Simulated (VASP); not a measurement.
# GaAs (P1) in VASP: single point with PBE

Aim: the single point of GaAs with PBE.

Everything below comes from runs of VASP 6.6.1. Logs are shortened: lines on timing, memory, paths and dates and some standing lists are left out, and cuts for length are marked.

### 1 The cell of the first run

The typed cell holds 16 atoms: a = 7.996 Å, b = 7.996 Å, c = 7.996 Å, α = 60.00°, β = 60.00°, γ = 60.00°.

### 2 Single point, PBE

File INCAR:

```
SYSTEM = GaAs
PREC     = Accurate       ! precision mode
ENCUT    = 400            ! plane-wave cutoff, eV
EDIFF    = 1E-6           ! SCF threshold, eV
ISMEAR   = -1             ! smearing method
SIGMA    = 0.02           ! smearing width, eV
LREAL    = Auto         
LASPH    = .True.         ! aspherical terms in the spheres
NELM     = 120            ! most SCF steps
ALGO     = Normal         ! electronic algorithm
ISIF     = 2              ! what is computed and relaxed
LWAVE    = .False.        ! write WAVECAR
LCHARG   = .False.        ! write CHGCAR
GGA      = PE             ! functional
NBANDS   = 86             ! bands
GGA_COMPAT= .False.      
ISYM     = -1
```

File KPOINTS:

```
explicit points
4
Reciprocal
  0.25000000   0.25000000   0.25000000 2
  0.25000000   0.25000000   0.75000000 2
  0.25000000   0.75000000   0.25000000 2
  0.25000000   0.75000000   0.75000000 2
```

File POSCAR:

```
GaAs
1.0
   -5.6537000000      5.6537000000      0.0000000000
    0.0000000000      5.6537000000     -5.6537000000
   -5.6537000000      0.0000000000     -5.6537000000
Ga As
8 8
Direct
   -0.0026889471      0.4992632259      0.5027805685
   -0.0003090896     -0.0069528804      0.5044431965
    0.0012655429      0.5112837611     -0.0134989476
    0.0040609689      0.0069546492     -0.0046749032
    0.5118529459      0.4868892937      0.4930206767
    0.4973772043     -0.0188213913      0.5079547022
    0.4918050126      0.5054382086      0.0052261351
    0.4957916055      0.0124359269      0.0048170225
    0.3731641226      0.8639230946      0.3769701258
    0.3732596353      0.3678826255      0.3787857509
    0.3748066753      0.8790157773      0.8863550418
    0.3795480836      0.3842715390      0.8668935387
    0.8726730283      0.8740454039      0.3692379327
    0.8859828962      0.3720366309      0.3629139325
    0.8749605568      0.8818341086      0.8770243380
    0.8663909475      0.3802562039      0.8817557529
```

Potentials or basis: VASP PAW PBE potentials, release 64 (Ga_d, As).

The run is started by

```console
$ cat potpaw_PBE.64/Ga_d/POTCAR potpaw_PBE.64/As/POTCAR > POTCAR
$ mpirun -np 1 vasp_std > vasp.out
```

OUTCAR:

```text
SYSTEM = GaAs
   PREC = Accurate
   ENCUT = 400
   EDIFF = 1E-6
   ISMEAR = -1
   LREAL = Auto
   LASPH = .True.
   NELM = 120
   ISIF = 2
   GGA = PE
   ISYM = -1

 ion  position               nearest neighbor table
   1  0.997  0.499  0.503-  13 2.45  10 2.45  14 2.47  16 2.47
   2  1.000  0.993  0.504-  15 2.43   9 2.44  14 2.48  13 2.49
   3  0.001  0.511  0.987-  15 2.42  16 2.42  14 2.46  12 2.47
   4  0.004  0.007  0.995-  11 2.42  15 2.43  16 2.44  13 2.44
   5  0.512  0.487  0.493-  10 2.43  14 2.44  12 2.45   9 2.46
   6  0.497  0.981  0.508-   9 2.43  13 2.45  11 2.48  10 2.52
[... 8 lines left out ...]
  15  0.875  0.882  0.877-   3 2.42   4 2.43   2 2.43   8 2.48
  16  0.866  0.380  0.882-   3 2.42   4 2.44   7 2.45   1 2.47

IMPORTANT INFORMATION: All symmetrisations will be switched off!
NOSYMM: (Re-)initialisation of all symmetry stuff for point group C_1.

----------------------------------------------------------------------------------------

                                     Primitive cell

  volume of cell :     361.4334

  direct lattice vectors                    reciprocal lattice vectors
    -5.653700000  5.653700000  0.000000000    -0.088437660  0.088437660  0.088437660
     0.000000000  5.653700000 -5.653700000     0.088437660  0.088437660 -0.088437660
    -5.653700000  0.000000000 -5.653700000    -0.088437660 -0.088437660 -0.088437660

  length of vectors
     7.995539218  7.995539218  7.995539218     0.153178521  0.153178521  0.153178521

  position of ions in fractional coordinates (direct lattice)
     0.997311053  0.499263226  0.502780569
     0.999690910  0.993047120  0.504443196
     0.001265543  0.511283761  0.986501052
     0.004060969  0.006954649  0.995325097
     0.511852946  0.486889294  0.493020677
     0.497377204  0.981178609  0.507954702
[... 8 lines left out ...]
     0.874960557  0.881834109  0.877024338
     0.866390948  0.380256204  0.881755753

  ion indices of the primitive-cell ions
   primitive index   ion index
                 1           1
                 2           2
                 3           3
                 4           4
                 5           5
                 6           6
[... 8 lines left out ...]
                15          15
                16          16

----------------------------------------------------------------------------------------

 KPOINTS: explicit points

Read explicit list of k-points.

 Found      4 k-points:

 Following reciprocal coordinates:
            Coordinates               Weight
  0.250000  0.250000  0.250000      0.250000
  0.250000  0.250000  0.750000      0.250000
  0.250000  0.750000  0.250000      0.250000
  0.250000  0.750000  0.750000      0.250000
   k-points           NKPTS =      4   k-points in BZ     NKDIM =      4   number of bands    NBANDS=     86
   number of dos      NEDOS =    301   number of ions     NIONS =     16
   total plane-waves  NPLWV = 157464
   dimension x,y,z NGX =    54 NGY =   54 NGZ =   54
   dimension x,y,z NGXF=   108 NGYF=  108 NGZF=  108
   ions per type =               8   8
   NGX,Y,Z   is equivalent  to a cutoff of  11.23, 11.23, 11.23 a.u.
   NGXF,Y,Z  is equivalent  to a cutoff of  22.46, 22.46, 22.46 a.u.
 SYSTEM =  GaAs
   PREC   = accura    normal or accurate (medium, high low for compatibility)
   ISTART =      0    job   : 0-new  1-cont  2-samecut
   ICHARG =      2    charge: 1-file 2-atom 10-const
   ISPIN  =      1    spin polarized calculation?
   LNONCOLLINEAR =      F non collinear calculations
   LSORBIT =      F    spin-orbit coupling
   LASPH  =      T    aspherical Exc in radial PAW
   ENCUT  =  400.0 eV  29.40 Ry    5.42 a.u.  13.04 13.04 13.04*2*pi/ulx,y,z
   NELM   =    120;   NELMIN=  2; NELMDL= -5     # of ELM steps
   EDIFF  = 0.1E-05   stopping-criterion for ELM
   LREAL  =      T    real-space projection
   EDIFFG = 0.1E-04   stopping-criterion for IOM
   NSW    =      0    number of steps for IOM
   IBRION =     -1    ionic relax: 0-MD 1-quasi-New 2-CG
   NFREE  =      0    steps in history (QN), initial steepest desc. (CG)
   ISIF   =      2    stress and relaxation
   ISYM   =     -1    0-nonsym 1-usesym 2-fastsym
   POTIM  = 0.5000    time-step for ionic-motion
   TEBEG  =    0.0;   TEEND  =   0.0 temperature during run
   PSTRESS=    0.0 pullay stress
   NELECT =     144.0000    total number of electrons
   NUPDOWN=      -1.0000    fix difference up-down
   EMIN   =  10.00;   EMAX   =-10.00  energy-range for DOS
   EFERMI =   0.00;   METHOD = LEGACY
   ISMEAR =    -1;   SIGMA  =   0.02  broadening in eV -4-tet -1-fermi 0-gaus
   EFERMI_NEDOS =   21; number of points for ismear=-14 and -15
   IALGO  =     38    algorithm
   IMIX   =      4    mixing-type and parameters
     AMIX     =   0.40;   BMIX     =  1.00
     AMIX_MAG =   1.60;   BMIX_MAG =  1.00
  volume/ion in A,a.u.               =      22.59       152.44
  Fermi-wavevector in a.u.,A,eV,Ry     =   1.204628  2.276417 19.743799  1.451128
  Thomas-Fermi vector in A             =   2.340347
   LORBIT       =      0    0 simple, 1 ext, 2 COOP (PROOUT), +10 PAW based schemes
   GGA     = PE    functional components
   LHFCALC =     F    Hartree Fock is set to
   AEXX    =    0.0000 exact exchange contribution
   IVDW    =     0    specifies the selected vdW correction
   LEPSILON=     F    determine dielectric tensor
   LRPA    =     F    only Hartree local field effects (RPA)
 non-spin polarized calculation
  energy-cutoff  :      400.00
  volume of cell :      361.43
 maximum number of plane-waves:      6570
 NGX is ok and might be reduce to    54
   NGX = 27   NGY = 27   NGZ = 27

 number of electron     143.9999992 magnetization

 Free energy of the ion-electron system (eV)
  ---------------------------------------------------
  ext. energy  EPLUGINS =         0.00000000
  ---------------------------------------------------
  free energy    TOTEN  =       -65.86649917 eV

  energy without entropy =      -65.86649917  energy(sigma->0) =      -65.86649917

 E-fermi :   4.2248     XC(G=0):  -9.5908

 val. band max:        3.7284385804   @ k =   0.2500   0.2500   0.2500
 cond. band min:       5.0437116195   @ k =   0.2500   0.2500   0.2500
 fundamental gap:      1.3152730391
 Fermi energy:         4.2247505360

 k-point     1 :       0.2500    0.2500    0.2500
  band No.  band energies     occupation
      1     -11.0251      2.00000
      2     -11.0199      2.00000
      3     -11.0099      2.00000
      4     -10.9862      2.00000
      5     -10.9664      2.00000
      6     -10.9479      2.00000
[... 76 lines left out ...]
     83       6.6258      0.00000
     84       7.9886      0.00000

 k-point     2 :       0.2500    0.2500    0.7500
  band No.  band energies     occupation
      1     -11.0234      2.00000
      2     -11.0167      2.00000
      3     -11.0031      2.00000
      4     -10.9817      2.00000
      5     -10.9652      2.00000
      6     -10.9438      2.00000
[... 76 lines left out ...]
     83       8.0758      0.00000
     84       8.0960      0.00000

 k-point     3 :       0.2500    0.7500    0.2500
  band No.  band energies     occupation
      1     -11.0233      2.00000
      2     -11.0118      2.00000
      3     -11.0027      2.00000
      4     -10.9860      2.00000
      5     -10.9666      2.00000
      6     -10.9423      2.00000
[... 76 lines left out ...]
     83       8.0684      0.00000
     84       8.1375      0.00000

 k-point     4 :       0.2500    0.7500    0.7500
  band No.  band energies     occupation
      1     -11.0225      2.00000
      2     -11.0100      2.00000
      3     -11.0048      2.00000
      4     -10.9862      2.00000
      5     -10.9668      2.00000
      6     -10.9446      2.00000
[... 76 lines left out ...]
     83       8.0801      0.00000
     84       8.1169      0.00000
 [bands above 84 left out]

------------------------ aborting loop because EDIFF is reached ----------------------------------------

  FORCE on cell =-STRESS in cart. coord.  units (eV):
  Direction    XX          YY          ZZ          XY          YZ          ZX
  --------------------------------------------------------------------------------------
  -------------------------------------------------------------------------------------
  Total        7.3641612      7.3792902      7.2432196      1.4183304      1.5423819     -1.5529553
  in kB       32.6441670     32.7112317     32.1080523      6.2872354      6.8371362     -6.8840065
  external PRESSURE =      32.4878170 kB  Pullay stress =       0.0000000 kB

 VOLUME and BASIS-vectors are now :
 -----------------------------------------------------------------------------
  energy-cutoff  :      400.00
  volume of cell :      361.43
      direct lattice vectors                 reciprocal lattice vectors
    -5.653700000  5.653700000  0.000000000    -0.088437660  0.088437660  0.088437660
     0.000000000  5.653700000 -5.653700000     0.088437660  0.088437660 -0.088437660
    -5.653700000  0.000000000 -5.653700000    -0.088437660 -0.088437660 -0.088437660

 POSITION                                       TOTAL-FORCE (eV/Angst)
 -----------------------------------------------------------------------------------
     -8.48107      8.46118     -5.66526         0.047834     -0.082907      0.064026
     -8.50392     11.26634     -8.46636         0.449734      0.017162      0.085396
     -5.58454      2.89780     -8.46803        -0.381912     -0.074713      0.021926
     -5.65023      0.06228     -5.66659        -0.040652     -0.123409     -0.141003
     -5.68125      5.64659     -5.54012         0.052458      0.157374     -0.017232
     -5.68384      8.35931     -8.41911         0.109436      0.370701     -0.381298
[... 8 lines left out ...]
     -9.90520      9.93239     -9.94406         0.273676     -0.072992     -0.095642
     -9.88350      7.04817     -7.13504         0.229671      0.210153      0.311240
 -----------------------------------------------------------------------------------
    total drift:                                0.003171      0.009890     -0.020821

  FREE ENERGIE OF THE ION-ELECTRON SYSTEM (eV)
  ---------------------------------------------------
  free  energy   TOTEN  =       -65.8664991693 eV

  energy  without entropy=      -65.8664991693  energy(sigma->0) =      -65.86649917
```

Run time: 3.3 min. Hardware: 1 thread of Intel Xeon Platinum 8488C (Sapphire Rapids), shared host; peak memory 0.4 GiB.

What came out:

* Free energy: -65.8665 eV
* Pressure: 3.2 GPa
* Largest force: 0.543 eV/Å
* Band gap on the k mesh: 1.32 eV

Forces in eV/Å, atoms in the order of the input:
```
Ga   0.048 -0.083  0.064
Ga   0.450  0.017  0.085
Ga  -0.382 -0.075  0.022
Ga  -0.041 -0.123 -0.141
Ga   0.052  0.157 -0.017
Ga   0.109  0.371 -0.381
Ga  -0.153 -0.007 -0.099
Ga  -0.179  0.082  0.164
As  -0.108  0.032 -0.043
As  -0.158 -0.379  0.199
As   0.255  0.150  0.405
As   0.155 -0.188 -0.076
As  -0.318 -0.004 -0.284
As  -0.234 -0.088 -0.112
As   0.274 -0.073 -0.096
As   0.230  0.210  0.311
```

Stress tensor (GPa, compression positive):
```
 3.26  0.63 -0.69
 0.63  3.27  0.68
-0.69  0.68  3.21
```

Caveat: the cell stands under pressure; the atoms stand as in a frame of molecular dynamics; a shifted mesh leaves out Γ, where band edges can lie. A k mesh can miss the band edges.
